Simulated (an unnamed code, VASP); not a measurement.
# In in VASP and in the unnamed code

```
CELL_PARAMETERS angstrom
0.00000 3.18816 3.18816
3.18816 0.00000 3.18816
3.18816 3.18816 0.00000
ATOMIC_POSITIONS crystal
In 0.12500 0.12500 0.12500
In 0.87500 0.87500 0.87500
```

Alike in both runs: task single point; functional LDA; k mesh 10 × 10 × 10; occupations fermi-dirac, width 0.1 eV; no spin polarisation.

```csv
,VASP,unnamed code
version,VASP 6.6.1,unnamed code
potentials or method,"VASP PAW LDA potentials, release 64 (In_d), cutoff 520 eV","plane waves (420 eV) with PAW, scalar-relativistic"
valence electrons in the cell,26,26
```

```tsv
	VASP	unnamed code	unnamed code less VASP
pressure (GPa)	1.5	1.5	-0.04
```

LDA's correlation is that of Perdew and Zunger in VASP and of Perdew and Wang (1992) in the unnamed code.
